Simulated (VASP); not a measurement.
# Al2O3 (Cm) in VASP: a series of runs

The runs below take Al2O3 through single point, with LDA.

Everything below comes from runs of VASP 6.6.1. Logs are shortened: lines on timing, memory, paths and dates and some standing lists are left out, and cuts for length are marked.

### 1 The cell of the first run

It takes space group Cm (No. 8, monoclinic). The conventional cell has a = 4.996 Å, b = 2.884 Å, c = 9.337 Å, α = 90.00°, β = 90.00°, γ = 90.00°. Within 2.4 Å of Al (site symmetry m) lie 6 O at 1.77 to 2.18 Å. Al (site symmetry m) has 6 O at 1.80 to 2.18 Å within 2.4 Å. O (site symmetry m) has 3 Al at 1.77 to 1.81 Å within 2.4 Å. O (site symmetry m) has 6 Al at 2.18 Å and 12 O at 2.65 to 2.88 Å within 2.9 Å. Within 2.4 Å of O (site symmetry m) lie 3 Al at 1.80 Å.

### 2 Single point, LDA

Contents of INCAR:

```
  PREC = Accurate
  ENCUT = 520
  EDIFF = 1E-6
  ISMEAR = 0
  SIGMA = 0.01
  LREAL = False
  LASPH = True
  NELM = 60
  ALGO = Normal
  ISIF = 2
  LWAVE = False
  LCHARG = False
  NBANDS = 20
```

Contents of KPOINTS:

```
regular mesh
0
Gamma
  12 12 2
```

Contents of POSCAR:

```
Al2O3
1.0
    2.8843249500      0.0000000000      0.0000000000
   -1.4421624700      2.4978986800      0.0000000000
    0.0000000000      0.0000000000      9.3367544600
Al O
2 3
Direct
    0.0000000000      0.0000000000      0.1499923300
    0.0000000000      0.0000000000      0.8500076700
    0.3283291272      0.6566582543      0.2223169200
    0.6666666667      0.3333333333      0.0000000000
    0.3333333333      0.6666666667      0.7776830800
```

Potentials or basis: VASP PAW LDA potentials, release 64 (Al, O).

The run is started by

```console
$ cat potpaw_LDA.64/Al/POTCAR potpaw_LDA.64/O/POTCAR > POTCAR
$ mpirun -np 1 vasp_std > vasp.out
```

OUTCAR:

```text
PREC = Accurate
   ENCUT = 520
   EDIFF = 1E-6
   ISMEAR = 0
   LREAL = False
   LASPH = True
   NELM = 60
   ISIF = 2

 ion  position               nearest neighbor table
   1  0.000  0.000  0.150-   3 1.77   3 1.81   3 1.81   4 2.18   4 2.18   4 2.18   2 2.80
   2  0.000  0.000  0.850-   5 1.80   5 1.80   5 1.80   4 2.18   4 2.18   4 2.18   1 2.80
   3  0.328  0.657  0.222-   1 1.77   1 1.81   1 1.81
   4  0.667  0.333  0.000-   1 2.18   2 2.18   1 2.18   2 2.18   1 2.18   2 2.18
   5  0.333  0.667  0.778-   2 1.80   2 1.80   2 1.80

  LATTYP: Found a hexagonal cell.
 ALAT       =     2.8843249500
 C/A-ratio  =     3.2370674670

  Lattice vectors:

 A1 = (   2.8843249500,   0.0000000000,   0.0000000000)
 A2 = (  -1.4421624700,   2.4978986800,   0.0000000000)
 A3 = (   0.0000000000,   0.0000000000,   9.3367544600)

Analysis of symmetry for initial positions (statically):
=====================================================================
 Subroutine PRICEL returns:
 Original cell was already a primitive cell.

 Routine SETGRP: Setting up the symmetry group for a
 hexagonal supercell.

 Subroutine GETGRP returns: Found  2 space group operations
 (whereof  2 operations were pure point group operations)
 out of a pool of 24 trial point group operations.

The static configuration has the point symmetry C_1h.

Analysis of symmetry for dynamics (positions and initial velocities):
=====================================================================
 Subroutine PRICEL returns:
 Original cell was already a primitive cell.

 Routine SETGRP: Setting up the symmetry group for a
 hexagonal supercell.

 Subroutine GETGRP returns: Found  2 space group operations
 (whereof  2 operations were pure point group operations)
 out of a pool of 24 trial point group operations.

The dynamic configuration has the point symmetry C_1h.

 Subroutine INISYM returns: Found  2 space group operations
 (whereof  2 operations are pure point group operations),
 and found     1 'primitive' translations

----------------------------------------------------------------------------------------

                                     Primitive cell

  volume of cell :      67.2690

  direct lattice vectors                    reciprocal lattice vectors
     2.884324950  0.000000000  0.000000000     0.346701574  0.200168246  0.000000000
    -1.442162470  2.497898680  0.000000000     0.000000000  0.400336494  0.000000000
     0.000000000  0.000000000  9.336754460     0.000000000  0.000000000  0.107103598

  length of vectors
     2.884324950  2.884324948  9.336754460     0.400336494  0.400336494  0.107103598

  position of ions in fractional coordinates (direct lattice)
     0.000000000  0.000000000  0.149992330
     0.000000000  0.000000000  0.850007670
     0.328329127  0.656658254  0.222316920
     0.666666667  0.333333333  0.000000000
     0.333333333  0.666666667  0.777683080

  ion indices of the primitive-cell ions
   primitive index   ion index
                 1           1
                 2           2
                 3           3
                 4           4
                 5           5

----------------------------------------------------------------------------------------

 KPOINTS: regular mesh

Automatic generation of k-mesh.
 Grid dimensions read from file:
 generate k-points for:   12   12    2

 Generating k-lattice:

  Cartesian coordinates                     Fractional coordinates (reciprocal lattice)
     0.028891798  0.016680687  0.000000000     0.083333333  0.000000000  0.000000000
     0.000000000  0.033361375  0.000000000     0.000000000  0.083333333  0.000000000
     0.000000000  0.000000000  0.053551799     0.000000000  0.000000000  0.500000000

  Length of vectors
     0.033361374  0.033361375  0.053551799

  Shift w.r.t. Gamma in fractional coordinates (k-lattice)
     0.000000000  0.000000000  0.000000000

 Subroutine IBZKPT returns following result:
 ===========================================

 Found     86 irreducible k-points:

 Following reciprocal coordinates:
            Coordinates               Weight
  0.000000  0.000000  0.000000      1.000000
  0.083333  0.000000  0.000000      4.000000
  0.000000  0.083333  0.000000      2.000000
  0.166667 -0.000000  0.000000      4.000000
  0.000000  0.166667  0.000000      2.000000
  0.250000  0.000000  0.000000      4.000000
[... 16 lines left out ...]
 -0.083333  0.416667  0.000000      4.000000
 -0.416667  0.333333  0.000000      4.000000
 [... further k-points ...]
   k-points           NKPTS =     86   k-points in BZ     NKDIM =     86   number of bands    NBANDS=     20
   number of dos      NEDOS =    301   number of ions     NIONS =      5
   total plane-waves  NPLWV =  40320
   dimension x,y,z NGX =    24 NGY =   24 NGZ =   70
   dimension x,y,z NGXF=    48 NGYF=   48 NGZF=  140
   ions per type =               2   3
   NGX,Y,Z   is equivalent  to a cutoff of  13.83, 13.83, 12.46 a.u.
   NGXF,Y,Z  is equivalent  to a cutoff of  27.67, 27.67, 24.93 a.u.
 SYSTEM =  unknown system
   PREC   = accura    normal or accurate (medium, high low for compatibility)
   ISTART =      0    job   : 0-new  1-cont  2-samecut
   ICHARG =      2    charge: 1-file 2-atom 10-const
   ISPIN  =      1    spin polarized calculation?
   LNONCOLLINEAR =      F non collinear calculations
   LSORBIT =      F    spin-orbit coupling
   LASPH  =      T    aspherical Exc in radial PAW
   ENCUT  =  520.0 eV  38.22 Ry    6.18 a.u.   5.36  5.36 17.36*2*pi/ulx,y,z
   NELM   =     60;   NELMIN=  2; NELMDL= -5     # of ELM steps
   EDIFF  = 0.1E-05   stopping-criterion for ELM
   LREAL  =      F    real-space projection
   EDIFFG = 0.1E-04   stopping-criterion for IOM
   NSW    =      0    number of steps for IOM
   IBRION =     -1    ionic relax: 0-MD 1-quasi-New 2-CG
   NFREE  =      0    steps in history (QN), initial steepest desc. (CG)
   ISIF   =      2    stress and relaxation
   ISYM   =      2    0-nonsym 1-usesym 2-fastsym
   POTIM  = 0.5000    time-step for ionic-motion
   TEBEG  =    0.0;   TEEND  =   0.0 temperature during run
   PSTRESS=    0.0 pullay stress
   NELECT =      24.0000    total number of electrons
   NUPDOWN=      -1.0000    fix difference up-down
   EMIN   =  10.00;   EMAX   =-10.00  energy-range for DOS
   EFERMI =   0.00;   METHOD = LEGACY
   ISMEAR =     0;   SIGMA  =   0.01  broadening in eV -4-tet -1-fermi 0-gaus
   EFERMI_NEDOS =   21; number of points for ismear=-14 and -15
   IALGO  =     38    algorithm
   IMIX   =      4    mixing-type and parameters
     AMIX     =   0.40;   BMIX     =  1.00
     AMIX_MAG =   1.60;   BMIX_MAG =  1.00
  volume/ion in A,a.u.               =      13.45        90.79
  Fermi-wavevector in a.u.,A,eV,Ry     =   1.161111  2.194181 18.343074  1.348178
  Thomas-Fermi vector in A             =   2.297686
   LORBIT       =      0    0 simple, 1 ext, 2 COOP (PROOUT), +10 PAW based schemes
   GGA     = CA    functional components
   LHFCALC =     F    Hartree Fock is set to
   AEXX    =    0.0000 exact exchange contribution
   IVDW    =     0    specifies the selected vdW correction
   LEPSILON=     F    determine dielectric tensor
   LRPA    =     F    only Hartree local field effects (RPA)
 non-spin polarized calculation
 Gauss-broadening in eV      SIGMA  =   0.01
  energy-cutoff  :      520.00
  volume of cell :       67.27
 maximum number of plane-waves:      1846
 NGX is ok and might be reduce to    24
   NGX = 11   NGY = 11   NGZ = 35

 number of electron      23.9999986 magnetization

 Free energy of the ion-electron system (eV)
  ---------------------------------------------------
  ext. energy  EPLUGINS =         0.00000000
  ---------------------------------------------------
  free energy    TOTEN  =       -40.08767916 eV

  energy without entropy =      -40.08767916  energy(sigma->0) =      -40.08767916

 E-fermi :   0.6923     XC(G=0):  -8.9000

 val. band max:        0.5619292166   @ k =   0.1667  -0.0000   0.0000
 cond. band min:       5.3032529374   @ k =   0.0000   0.0000   0.0000
 fundamental gap:      4.7413237208
 Fermi energy:         0.6922912579

 k-point     1 :       0.0000    0.0000    0.0000
  band No.  band energies     occupation
      1     -17.9018      2.00000
      2     -16.8464      2.00000
      3     -15.6119      2.00000
      4      -4.4252      2.00000
      5      -1.5479      2.00000
      6      -0.9330      2.00000
[... 12 lines left out ...]
     19      15.1321      0.00000
     20      15.2047      0.00000

 k-point     2 :       0.0833    0.0000    0.0000
  band No.  band energies     occupation
      1     -17.8147      2.00000
      2     -16.7805      2.00000
      3     -15.5792      2.00000
      4      -4.3745      2.00000
      5      -1.7610      2.00000
      6      -1.0998      2.00000
[... 12 lines left out ...]
     19      14.4211      0.00000
     20      15.3117      0.00000

 k-point     3 :       0.0000    0.0833    0.0000
  band No.  band energies     occupation
      1     -17.8148      2.00000
      2     -16.7805      2.00000
      3     -15.5790      2.00000
      4      -4.3741      2.00000
      5      -1.7595      2.00000
      6      -1.1284      2.00000
[... 12 lines left out ...]
     19      14.4707      0.00000
     20      15.3267      0.00000

 k-point     4 :       0.1667   -0.0000    0.0000
  band No.  band energies     occupation
      1     -17.5624      2.00000
      2     -16.5940      2.00000
      3     -15.4935      2.00000
      4      -4.2744      2.00000
      5      -2.4873      2.00000
      6      -1.7650      2.00000
[... 429 lines left out ...]
 k-point    23 :      -0.0833    0.4167    0.0000
  band No.  band energies     occupation
      1     -16.4419      2.00000
      2     -15.8765      2.00000
      3     -15.3229      2.00000
      4      -4.8891      2.00000
      5      -4.8514      2.00000
      6      -3.4913      2.00000
[... 12 lines left out ...]
     19      13.2732      0.00000
     20      14.4000      0.00000

 k-point    24 :      -0.4167    0.3333    0.0000
  band No.  band energies     occupation
      1     -16.4346      2.00000
      2     -15.8765      2.00000
      3     -15.3338      2.00000
      4      -4.8901      2.00000
      5      -4.8278      2.00000
      6      -3.4987      2.00000
[... 12 lines left out ...]
     19      13.2848      0.00000
     20      14.3997      0.00000

 [... further k-points ...]

------------------------ aborting loop because EDIFF is reached ----------------------------------------

  FORCE on cell =-STRESS in cart. coord.  units (eV):
  Direction    XX          YY          ZZ          XY          YZ          ZX
  --------------------------------------------------------------------------------------
  -------------------------------------------------------------------------------------
  Total       -3.1696615     -2.7455815     -2.0851634     -0.0000000      0.3611006      0.0000000
  in kB      -75.4933203    -65.3928069    -49.6633180     -0.0000001      8.6005041      0.0000000
  external PRESSURE =     -63.5164818 kB  Pullay stress =       0.0000000 kB

 VOLUME and BASIS-vectors are now :
 -----------------------------------------------------------------------------
  energy-cutoff  :      520.00
  volume of cell :       67.27
      direct lattice vectors                 reciprocal lattice vectors
     2.884324950  0.000000000  0.000000000     0.346701574  0.200168246  0.000000000
    -1.442162470  2.497898680  0.000000000     0.000000000  0.400336494  0.000000000
     0.000000000  0.000000000  9.336754460     0.000000000  0.000000000  0.107103598

 POSITION                                       TOTAL-FORCE (eV/Angst)
 -----------------------------------------------------------------------------------
      0.00000      0.00000      1.40044        -0.000000     -0.415847      0.005671
      0.00000      0.00000      7.93631         0.000000      0.004469     -0.018920
      0.00000      1.64027      2.07572         0.000000      0.456924     -0.483932
      1.44216      0.83263      0.00000        -0.000000     -0.045120     -0.000715
      0.00000      1.66527      7.26104        -0.000000     -0.000426      0.497896
 -----------------------------------------------------------------------------------
    total drift:                               -0.000000     -0.000226     -0.000176

  FREE ENERGIE OF THE ION-ELECTRON SYSTEM (eV)
  ---------------------------------------------------
  free  energy   TOTEN  =       -40.0876791567 eV

  energy  without entropy=      -40.0876791567  energy(sigma->0) =      -40.08767916
```

Wall time 1.9 min (1 thread of Intel Xeon 8259CL, shared host); peak memory 0.22 GiB.

What came out:

```yaml
Free_energy: -40.0877 eV
Pressure: -6.4 GPa
Largest_force: 0.666 eV/Å
Band_gap_on_the_k_mesh: 4.74 eV (least direct gap 4.99 eV)
```

Forces on the atoms (eV/Å):
```
Al   0.000 -0.416  0.006
Al   0.000  0.004 -0.019
O    0.000  0.457 -0.484
O    0.000 -0.045 -0.001
O    0.000  0.000  0.498
```

Stress tensor (GPa, compression positive):
```
-7.55  0.00  0.00
 0.00 -6.54  0.86
 0.00  0.86 -4.97
```

Caveat: the cell stands under tension. A k mesh can miss the band edges.

(Part 1 of 2 ends here.)
